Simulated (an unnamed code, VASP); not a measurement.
MgO: VASP beside the unnamed code

```
Mg O
1.0
     0.00000    2.10211    2.10211
     2.10211    0.00000    2.10211
     2.10211    2.10211    0.00000
Mg O
1 1
Direct
  0.01784 0.98216 0.01784
  0.50000 0.50000 0.50000
```

Change from the starting cell: all Mg atoms moved +0.075 Å, as atom 1 along Cartesian [0 1 0].

Alike in both runs: task single point; functional r2SCAN; k mesh 10 × 10 × 10; occupations gaussian, width 0.05 eV; no spin polarisation.

|  | VASP | unnamed code |
| --- | --- | --- |
| version | VASP 6.6.1 | unnamed code |
| potentials or method | VASP PAW PBE potentials, release 64 (Mg_sv, O) | scalar-relativistic, plane waves, PAW |
| plane-wave cutoff (eV) | 920 | 500 |
| valence electrons in the cell | 16 | 16 |

VASP gave:

- gap on the k mesh at the Fermi level (eV): 5.70
- least direct gap on the mesh (eV): 5.70
- pressure (GPa): 1.1
- traceless stress, the component that is largest in VASP (GPa): 1.42
- rms of the force components (eV/Å): 0.257

Task: Estimate the unnamed code's values.

Result: gap on the k mesh at the Fermi level (eV): 5.68; least direct gap on the mesh (eV): 5.68; pressure (GPa): 0.6; traceless stress, the component that is largest in VASP (GPa): 1.40; rms of the force components (eV/Å): 0.254.

VASP's potentials were made for PBE, not for r2SCAN. Atom by atom the forces differ by 0.003 eV/Å (rms over components). With one functional, cell and mesh, what is left measures potentials, basis and numerics.

Cost of the runs:

|  | VASP | unnamed code |
| --- | --- | --- |
| wall time | not given | 5.4 s |
| run on | 1 core | 1 thread |
| processor | Intel Xeon Platinum 8259CL (Skylake/Cascade Lake) | Arm Neoverse V1 |
| launch command | `mpirun -np 1 vasp_std > vasp.out` | `dft run input.yaml --threads 1 --pin off --max-ram 2560MiB --backend cpu --events-out ev --progress --plain --runs-dir out` |

Each time is that of a single run on a shared host, so it is rough. A time includes anything else that the run computed. The unnamed code was a development build. These times show the scale of the cost.
